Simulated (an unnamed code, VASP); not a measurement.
# CaO in VASP and in the unnamed code

```
Ca O
1.0
     0.00000    2.39743    2.39743
     2.39743    0.00000    2.39743
     2.39743    2.39743    0.00000
Ca O
1 1
Direct
  0.50000 0.50000 0.50000
  0.00000 0.00000 0.00000
```

Alike in both runs: task single point; functional r2SCAN; k mesh 8 × 8 × 8; occupations gaussian, width 0.05 eV; no spin polarisation.

|  | VASP | unnamed code |
| --- | --- | --- |
| version | VASP 6.6.1 | unnamed code |
| potentials or method | VASP PAW PBE potentials, release 64 (Ca_sv, O_h) | scalar-relativistic, plane waves, PAW |
| plane-wave cutoff (eV) | 1480 | 500 |
| valence electrons in the cell | 16 | 16 |

The unnamed code gave:

| Quantity | Value |
| --- | --- |
| gap on the k mesh at the Fermi level (eV) | 4.20 |
| least direct gap on the mesh (eV) | 4.57 |
| pressure (GPa) | 0.0 |

Which values does VASP return?

gap on the k mesh at the Fermi level (eV): 4.19; least direct gap on the mesh (eV): 4.56; pressure (GPa): 1.0.

VASP's potentials were made for PBE, not for r2SCAN.

Time and hardware:

- unnamed code: 0.62 s of wall time on 4 threads of an Arm Neoverse V2, started by `dft run input.yaml --threads 4 --pin off --max-ram 8192MiB --backend cpu --events-out ev --progress --plain --runs-dir out`.

Each time is that of a single run on a shared host, so it is rough. A time includes anything else that the run computed. The unnamed code was a development build. These times show the scale of the cost.
